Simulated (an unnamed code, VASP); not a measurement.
**AlRh: VASP beside the unnamed code**

```
Al Rh
1.0
     2.97732    0.00000    0.00000
     0.00000    2.97732    0.00000
     0.00000    0.00000    2.97732
Al Rh
1 1
Direct
  0.02814 0.03480 0.99017
  0.51358 0.40832 0.48647
```

Alike in both runs: task single point; functional LDA; k mesh 7 × 7 × 7; occupations methfessel-paxton of order 1, width 0.1 eV; no spin polarisation.

|  | VASP | unnamed code |
| --- | --- | --- |
| version | VASP 6.6.1 | unnamed code |
| potentials or method | VASP PAW LDA potentials, release 64 (Al, Rh_pv), cutoff 500 eV | plane waves, PAW |
| valence electrons in the cell | 18 | 20 |

```tsv
	VASP	unnamed code	unnamed code less VASP
pressure (GPa)	4.8	4.0	-0.75
traceless stress, the component that is largest in VASP (GPa)	-4.44	-4.26	+0.177
rms of the force components (eV/Å)	1.361	1.335	-0.0263
```

LDA's correlation is that of Perdew and Zunger in VASP and of Perdew and Wang (1992) in the unnamed code. Atom by atom the forces differ by 0.026 eV/Å (rms over components). VASP's potentials hold 18 valence electrons a cell and the unnamed code's 20, so a difference there can come from the potentials and not from the codes. The unnamed code's warnings: stress scf threshold loose.
